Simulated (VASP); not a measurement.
A run of VASP 6.6.1:

POSCAR

```
CoSi2
1.0
    3.8318124500      0.0000000000      0.0000000000
   -1.9159062250      3.3184469242      0.0000000000
    0.0000000000      0.0000000000     26.3659386582
Si Co
4 2
Direct
    0.0000000000      1.0000000000      0.6268042523
    0.3333333333      0.6666666667      0.6762187932
    0.6666666667      0.3333333333      0.7355057768
    0.0000000000      1.0000000000      0.7853962869
    0.6666666667      0.3333333333      0.6487271071
    0.3333333333      0.6666666667      0.7626749413
```

Contents of INCAR.step1:

```
SYSTEM = CoSi2
  PREC = Accurate
  ENCUT = 580
  ISMEAR = 1
  SIGMA = 0.1
  LREAL = .FALSE.
  LASPH = .TRUE.
  NELM = 120
  LDIPOL = .TRUE.
  IDIPOL = 3
  DIPOL = 0.5 0.5 0.706
  NBANDS = 26
  GGA = PE
  ALGO = Normal
  EDIFF = 1E-5
  LWAVE = .TRUE.
  LCHARG = .FALSE.
  GGA_COMPAT = .FALSE.
  NELMDL = -8
```

INCAR.step2

```
SYSTEM = CoSi2
  PREC = Accurate
  ENCUT = 580
  EDIFF = 1E-6
  ISMEAR = 1
  SIGMA = 0.1
  LREAL = .FALSE.
  LASPH = .TRUE.
  NELM = 120
  ALGO = Normal
  ISIF = 2
  LWAVE = .FALSE.
  LCHARG = .FALSE.
  LDIPOL = .TRUE.
  IDIPOL = 3
  DIPOL = 0.5 0.5 0.706
  METAGGA = R2SCAN
  LMIXTAU = .TRUE.
  LUSE_VDW = .TRUE.
  IVDW_NL = 2
  BPARAM = 11.95
  CPARAM = 0.0093
  NBANDS = 26
  ISTART = 1
  GGA_COMPAT = .FALSE.
```

File KPOINTS:

```
Automatic mesh
0
G
  12 12 1
  0 0 0
```

Potentials or basis: VASP PAW PBE potentials, release 64 (Si, Co).

Command:

```sh
$ cat potpaw_PBE.64/Si/POTCAR potpaw_PBE.64/Co/POTCAR > POTCAR
$ cp INCAR.step1 INCAR
$ mpirun -np 1 vasp_std > vasp.out
$ cp INCAR.step2 INCAR
$ mpirun -np 1 vasp_std > vasp.out
```

Hardware: 1 thread of Oxide Virtual Turin-like Processor, with other jobs on the host.

Q: Estimate the wall time of this run.

A: It took 40 min on 1 thread of Oxide Virtual Turin-like Processor, with other jobs on the host, peak memory 1.2 GiB. Counts: k points 19.
